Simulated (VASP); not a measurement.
# La2N3O (P3m1) in VASP: single point with PBE

Aim: the single point of La2N3O with PBE.

Program: VASP 6.6.1. These are calculated values, not measurements. Logs are shortened: lines on timing, memory, paths and dates and some standing lists are left out, and cuts for length are marked.

**1. The cell of the first run**

The typed cell holds 6 atoms: a = 3.728 Å, b = 3.728 Å, c = 6.782 Å, α = 90.00°, β = 90.00°, γ = 120.00°.

The cell was generated, and may not be a known phase.

**2. Single point, PBE**

Input file INCAR:

```
SYSTEM = La2N3O
PREC = Accurate
ENCUT = 600
EDIFF = 1E-6
ISMEAR = 0
SIGMA = 0.2
LREAL = .False.
LASPH = .True.
NELM = 200
ALGO = Normal
ISIF = 2
LWAVE = .False.
LCHARG = .True.
GGA = PE
LELF = .True.
LVHAR = .True.
NBANDS = 30
GGA_COMPAT = .False.
LMAXMIX = 6
```

Input file KPOINTS:

```
regular mesh
0
Gamma
  4 4 3
  0 0 0
```

Input file POSCAR:

```
La2N3O
1.0
    3.7281926500      0.0000000000      0.0000000000
   -1.8640963250      3.2287095451      0.0000000000
    0.0000000000      0.0000000000      6.7822760984
La N O
2 3 1
Direct
    0.3333333333      0.6666666667      0.7426674149
    0.3333333333      0.6666666667      0.2572924591
    0.6666666667      0.3333333333      0.5000264593
    0.6666666667      0.3333333333      0.0000635719
    0.0000000000      0.0000000000      0.9999695466
    0.0000000000      0.0000000000      0.4999805682
```

Potentials or basis: VASP PAW PBE potentials, release 64 (La, N, O).

Launch:

```console
cat potpaw_PBE.64/La/POTCAR potpaw_PBE.64/N/POTCAR potpaw_PBE.64/O/POTCAR > POTCAR
mpirun -np 1 vasp_std > vasp.out
```

OUTCAR:

```text
SYSTEM = La2N3O
   PREC = Accurate
   ENCUT = 600
   EDIFF = 1E-6
   ISMEAR = 0
   LREAL = .False.
   LASPH = .True.
   NELM = 200
   ISIF = 2
   GGA = PE

 ion  position               nearest neighbor table
   1  0.333  0.667  0.743-   3 2.71   3 2.71   3 2.71   6 2.71   6 2.71   6 2.71   2 3.29   2 3.49

   2  0.333  0.667  0.257-   6 2.71   6 2.71   6 2.71   3 2.71   3 2.71   3 2.71   1 3.29   1 3.49

   3  0.667  0.333  0.500-   1 2.71   1 2.71   1 2.71   2 2.71   2 2.71   2 2.71
   4  0.667  0.333  0.000-
   5  0.000  0.000  1.000-
   6  0.000  0.000  0.500-   1 2.71   1 2.71   1 2.71   2 2.71   2 2.71   2 2.71

  LATTYP: Found a hexagonal cell.
 ALAT       =     3.7281926500
 C/A-ratio  =     1.8191860601

  Lattice vectors:

 A1 = (   3.7281926500,   0.0000000000,   0.0000000000)
 A2 = (  -1.8640963250,   3.2287095451,   0.0000000000)
 A3 = (   0.0000000000,   0.0000000000,   6.7822760984)

Analysis of symmetry for initial positions (statically):
=====================================================================
 Subroutine PRICEL returns:
 Original cell was already a primitive cell.

 Routine SETGRP: Setting up the symmetry group for a
 hexagonal supercell.

 Subroutine GETGRP returns: Found  6 space group operations
 (whereof  6 operations were pure point group operations)
 out of a pool of 24 trial point group operations.

The static configuration has the point symmetry C_3v.

Analysis of symmetry for dynamics (positions and initial velocities):
=====================================================================
 Subroutine PRICEL returns:
 Original cell was already a primitive cell.

 Routine SETGRP: Setting up the symmetry group for a
 hexagonal supercell.

 Subroutine GETGRP returns: Found  6 space group operations
 (whereof  6 operations were pure point group operations)
 out of a pool of 24 trial point group operations.

The dynamic configuration has the point symmetry C_3v.

 Subroutine INISYM returns: Found  6 space group operations
 (whereof  6 operations are pure point group operations),
 and found     1 'primitive' translations

----------------------------------------------------------------------------------------

                                     Primitive cell

  volume of cell :      81.6400

  direct lattice vectors                    reciprocal lattice vectors
     3.728192650  0.000000000  0.000000000     0.268226482  0.154860632  0.000000000
    -1.864096325  3.228709545  0.000000000     0.000000000  0.309721264  0.000000000
     0.000000000  0.000000000  6.782276098     0.000000000  0.000000000  0.147443128

  length of vectors
     3.728192650  3.728192650  6.782276098     0.309721264  0.309721264  0.147443128

  position of ions in fractional coordinates (direct lattice)
     0.333333333  0.666666667  0.742667415
     0.333333333  0.666666667  0.257292459
     0.666666667  0.333333333  0.500026459
     0.666666667  0.333333333  0.000063572
     0.000000000  0.000000000  0.999969547
     0.000000000  0.000000000  0.499980568

  ion indices of the primitive-cell ions
   primitive index   ion index
                 1           1
                 2           2
                 3           3
                 4           4
                 5           5
                 6           6

----------------------------------------------------------------------------------------

 KPOINTS: regular mesh

Automatic generation of k-mesh.
 Grid dimensions read from file:
 generate k-points for:    4    4    3

 Generating k-lattice:

  Cartesian coordinates                     Fractional coordinates (reciprocal lattice)
     0.067056621  0.038715158  0.000000000     0.250000000  0.000000000  0.000000000
     0.000000000  0.077430316  0.000000000     0.000000000  0.250000000  0.000000000
     0.000000000  0.000000000  0.049147709     0.000000000  0.000000000  0.333333333

  Length of vectors
     0.077430316  0.077430316  0.049147709

  Shift w.r.t. Gamma in fractional coordinates (k-lattice)
     0.000000000  0.000000000  0.000000000

 Subroutine IBZKPT returns following result:
 ===========================================

 Found      9 irreducible k-points:

 Following reciprocal coordinates:
            Coordinates               Weight
  0.000000  0.000000  0.000000      1.000000
  0.250000 -0.000000  0.000000      6.000000
  0.500000 -0.000000  0.000000      3.000000
  0.250000  0.250000  0.000000      6.000000
  0.000000  0.000000  0.333333      2.000000
  0.250000 -0.000000  0.333333      6.000000
  0.000000  0.250000  0.333333      6.000000
  0.500000 -0.000000  0.333333      6.000000
  0.250000  0.250000  0.333333     12.000000
   k-points           NKPTS =      9   k-points in BZ     NKDIM =      9   number of bands    NBANDS=     30
   number of dos      NEDOS =    301   number of ions     NIONS =      6
   total plane-waves  NPLWV =  48600
   dimension x,y,z NGX =    30 NGY =   30 NGZ =   54
   dimension x,y,z NGXF=    60 NGYF=   60 NGZF=  108
   ions per type =               2   3   1
   NGX,Y,Z   is equivalent  to a cutoff of  13.38, 13.38, 13.24 a.u.
   NGXF,Y,Z  is equivalent  to a cutoff of  26.75, 26.75, 26.47 a.u.
 SYSTEM =  La2N3O
   PREC   = accura    normal or accurate (medium, high low for compatibility)
   ISTART =      0    job   : 0-new  1-cont  2-samecut
   ICHARG =      2    charge: 1-file 2-atom 10-const
   ISPIN  =      1    spin polarized calculation?
   LNONCOLLINEAR =      F non collinear calculations
   LSORBIT =      F    spin-orbit coupling
   LASPH  =      T    aspherical Exc in radial PAW
   ENCUT  =  600.0 eV  44.10 Ry    6.64 a.u.   7.45  7.45 13.55*2*pi/ulx,y,z
   NELM   =    200;   NELMIN=  2; NELMDL= -5     # of ELM steps
   EDIFF  = 0.1E-05   stopping-criterion for ELM
   LREAL  =      F    real-space projection
   EDIFFG = 0.1E-04   stopping-criterion for IOM
   NSW    =      0    number of steps for IOM
   IBRION =     -1    ionic relax: 0-MD 1-quasi-New 2-CG
   NFREE  =      0    steps in history (QN), initial steepest desc. (CG)
   ISIF   =      2    stress and relaxation
   ISYM   =      2    0-nonsym 1-usesym 2-fastsym
   POTIM  = 0.5000    time-step for ionic-motion
   TEBEG  =    0.0;   TEEND  =   0.0 temperature during run
   PSTRESS=    0.0 pullay stress
   NELECT =      43.0000    total number of electrons
   NUPDOWN=      -1.0000    fix difference up-down
   EMIN   =  10.00;   EMAX   =-10.00  energy-range for DOS
   EFERMI =   0.00;   METHOD = LEGACY
   ISMEAR =     0;   SIGMA  =   0.20  broadening in eV -4-tet -1-fermi 0-gaus
   EFERMI_NEDOS =   21; number of points for ismear=-14 and -15
   IALGO  =     38    algorithm
   IMIX   =      4    mixing-type and parameters
     AMIX     =   0.40;   BMIX     =  1.00
     AMIX_MAG =   1.60;   BMIX_MAG =  1.00
  volume/ion in A,a.u.               =      13.61        91.82
  Fermi-wavevector in a.u.,A,eV,Ry     =   1.322097  2.498401 23.782181  1.747941
  Thomas-Fermi vector in A             =   2.451803
   LORBIT       =      0    0 simple, 1 ext, 2 COOP (PROOUT), +10 PAW based schemes
   GGA     = PE    functional components
   LHFCALC =     F    Hartree Fock is set to
   AEXX    =    0.0000 exact exchange contribution
   IVDW    =     0    specifies the selected vdW correction
   LEPSILON=     F    determine dielectric tensor
   LRPA    =     F    only Hartree local field effects (RPA)
 non-spin polarized calculation
 Gauss-broadening in eV      SIGMA  =   0.20
  energy-cutoff  :      600.00
  volume of cell :       81.64
 maximum number of plane-waves:      2751
 NGX is ok and might be reduce to    30

 number of electron      43.0000004 magnetization

 Free energy of the ion-electron system (eV)
  ---------------------------------------------------
  ext. energy  EPLUGINS =         0.00000000
  ---------------------------------------------------
  free energy    TOTEN  =       -41.31999102 eV

  energy without entropy =      -41.21692168  energy(sigma->0) =      -41.26845635

 E-fermi :   8.8780     XC(G=0): -11.4568

 val. band max:        8.8163546321   @ k =   0.2500  -0.0000   0.0000
 cond. band min:       8.9464564261   @ k =   0.5000  -0.0000   0.0000
 fundamental gap:      0.1301017940
 Fermi energy:         8.8780175716

 k-point     1 :       0.0000    0.0000    0.0000
  band No.  band energies     occupation
      1     -23.0148      2.00000
      2     -22.7603      2.00000
      3     -10.3808      2.00000
      4      -7.9792      2.00000
      5      -6.1803      2.00000
      6      -6.1803      2.00000
[... 22 lines left out ...]
     29      11.9897      0.00000
     30      12.1582      0.00000

 k-point     2 :       0.2500   -0.0000    0.0000
  band No.  band energies     occupation
      1     -22.9246      2.00000
      2     -22.6873      2.00000
      3     -10.0578      2.00000
      4      -8.3363      2.00000
      5      -6.5957      2.00000
      6      -6.4541      2.00000
[... 22 lines left out ...]
     29      12.2486      0.00000
     30      12.2545      0.00000

 k-point     3 :       0.5000   -0.0000    0.0000
  band No.  band energies     occupation
      1     -22.8314      2.00000
      2     -22.6124      2.00000
      3      -9.8789      2.00000
      4      -8.0025      2.00000
      5      -7.3046      2.00000
      6      -7.1826      2.00000
[... 22 lines left out ...]
     29      11.9838      0.00000
     30      12.2259      0.00000

 k-point     4 :       0.2500    0.2500    0.0000
  band No.  band energies     occupation
      1     -22.8317      2.00000
      2     -22.6126      2.00000
      3      -9.7861      2.00000
      4      -8.0081      2.00000
      5      -7.5206      2.00000
      6      -6.9540      2.00000
[... 121 lines left out ...]
     29      12.1086      0.00000
     30      12.2306      0.00000

 k-point     8 :       0.5000   -0.0000    0.3333
  band No.  band energies     occupation
      1     -22.7840      2.00000
      2     -22.6629      2.00000
      3      -9.8223      2.00000
      4      -7.9628      2.00000
      5      -7.5213      2.00000
      6      -6.7567      2.00000
[... 22 lines left out ...]
     29      11.9475      0.00000
     30      12.1485      0.00000

 k-point     9 :       0.2500    0.2500    0.3333
  band No.  band energies     occupation
      1     -22.7843      2.00000
      2     -22.6631      2.00000
      3      -9.7527      2.00000
      4      -7.8441      2.00000
      5      -7.3217      2.00000
      6      -7.1463      2.00000
[... 22 lines left out ...]
     29      12.0551      0.00000
     30      12.1621      0.00000

------------------------ aborting loop because EDIFF is reached ----------------------------------------

  FORCE on cell =-STRESS in cart. coord.  units (eV):
  Direction    XX          YY          ZZ          XY          YZ          ZX
  --------------------------------------------------------------------------------------
  -------------------------------------------------------------------------------------
  Total       -0.4330382     -0.4330382     -0.2437774      0.0000000      0.0000000      0.0000000
  in kB       -8.4983376     -8.4983376     -4.7841111      0.0000000      0.0000000      0.0000000
  external PRESSURE =      -7.2602621 kB  Pullay stress =       0.0000000 kB

 VOLUME and BASIS-vectors are now :
 -----------------------------------------------------------------------------
  energy-cutoff  :      600.00
  volume of cell :       81.64
      direct lattice vectors                 reciprocal lattice vectors
     3.728192650  0.000000000  0.000000000     0.268226482  0.154860632  0.000000000
    -1.864096325  3.228709545  0.000000000     0.000000000  0.309721264  0.000000000
     0.000000000  0.000000000  6.782276098     0.000000000  0.000000000  0.147443128

 POSITION                                       TOTAL-FORCE (eV/Angst)
 -----------------------------------------------------------------------------------
     -0.00000      2.15247      5.03698         0.000000     -0.000000      0.028942
     -0.00000      2.15247      1.74503        -0.000000      0.000000     -0.027058
      1.86410      1.07624      3.39132        -0.000000      0.000000     -0.000358
      1.86410      1.07624      0.00043         0.000000     -0.000000     -0.001514
      0.00000      0.00000      6.78207         0.000000     -0.000000     -0.000234
      0.00000      0.00000      3.39101         0.000000     -0.000000      0.000222
 -----------------------------------------------------------------------------------
    total drift:                               -0.000000      0.000000      0.000066

  FREE ENERGIE OF THE ION-ELECTRON SYSTEM (eV)
  ---------------------------------------------------
  free  energy   TOTEN  =       -41.3199910238 eV

  energy  without entropy=      -41.2169216771  energy(sigma->0) =      -41.26845635
```

It took 69 s on 1 thread of Intel Xeon (Emerald Rapids), shared host; peak memory 0.23 GiB.

What came out:

* Free energy: -41.3200 eV
* Pressure: -0.7 GPa
* Largest force: 0.029 eV/Å
* Band gap on the k mesh: zero (an odd number of electrons rules out a gap without spin polarisation)

Forces on the atoms (eV/Å):
```
La   0.000  0.000  0.029
La   0.000  0.000 -0.027
N    0.000  0.000  0.000
N    0.000  0.000 -0.002
N    0.000  0.000  0.000
O    0.000  0.000  0.000
```

Levels at points of the mesh, in eV from the Fermi level:
```
           k point  band 18  band 19  band 20  band 21  band 22  band 23  band 24  band 25  band 26  band 27
(0.00, 0.00, 0.00)    -2.67    -1.39    -1.39    -1.23    -0.13     0.31     0.33     0.33     2.90     2.93
(0.50, 0.00, 0.00)    -2.10    -2.05    -1.07     0.07     0.90     1.02     1.68     1.78     2.95     2.97
```

Caveat: the k points lie up to 0.49 Å⁻¹ apart, too coarse for converged energies and pressures of a metal; spin-orbit coupling is left out, which moves the levels of the heavy elements; an odd number of electrons without spin polarisation forces a metal; a magnetic or distorted state may lie lower.

The gap in the log of VASP goes by the Fermi energy; the results here count the filled bands.